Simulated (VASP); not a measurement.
Wanted: the native input for a VASP 6.6.1 run.

```yaml
Task: single point
Functional: RPBE
Potentials_or_basis: VASP PAW PBE potentials, release 64 (Si, O)
Cutoff: 600 eV
k_mesh: 6 × 6 × 4
Occupations: fermi-dirac, width 0.05 eV
Spin: no spin polarisation
Dipole_correction: no
Further_INCAR_settings: ALGO = Normal; EDIFF = 1e-06; NBANDS = 44
```

The structure of SiO2 lies in POSCAR:

```
SiO2
1.0
    4.9820000000      0.0000000000      0.0000000000
    0.0000000000      4.9820000000      0.0000000000
    0.0000000000      0.0000000000      6.9630000000
Si O
4 8
Direct
    0.7989700000      0.2010300000      0.7500000000
    0.7010300000      0.7010300000      0.5000000000
    0.2010300000      0.7989700000      0.2500000000
    0.2989700000      0.2989700000      0.0000000000
    0.1034700000      0.2398900000      0.8218700000
    0.2601100000      0.6034700000      0.0718700000
    0.8965300000      0.7601100000      0.3218700000
    0.7398900000      0.3965300000      0.5718700000
    0.6034700000      0.2601100000      0.9281300000
    0.7601100000      0.8965300000      0.6781300000
    0.3965300000      0.7398900000      0.4281300000
    0.2398900000      0.1034700000      0.1781300000
```

The input as run:

INCAR

```
PREC = Accurate
ENCUT = 600
EDIFF = 1E-6
ISMEAR = -1
SIGMA = 0.05
LREAL = False
LASPH = True
NELM = 120
ALGO = Normal
ISIF = 2
LWAVE = False
LCHARG = False
GGA = RP
NBANDS = 44
GGA_COMPAT = False
```

KPOINTS

```
regular mesh
0
Gamma
  6 6 4
```

Potentials or basis: VASP PAW PBE potentials, release 64 (Si, O).

The run is started by

```console
$ cat potpaw_PBE.64/Si/POTCAR potpaw_PBE.64/O/POTCAR > POTCAR
$ mpirun -np 1 vasp_std > vasp.out
```

It gave:

* Pressure: 8.6 GPa
* Largest force: 0.509 eV/Å
* Band gap on the k mesh: 5.97 eV

Caveat: the cell stands under pressure; the PAW data sets were made with another functional, which shifts forces and pressure a little.

Wall time 7.6 min on 1 thread of Oxide Virtual Turin-like Processor (shared host), peak memory 0.36 GiB.
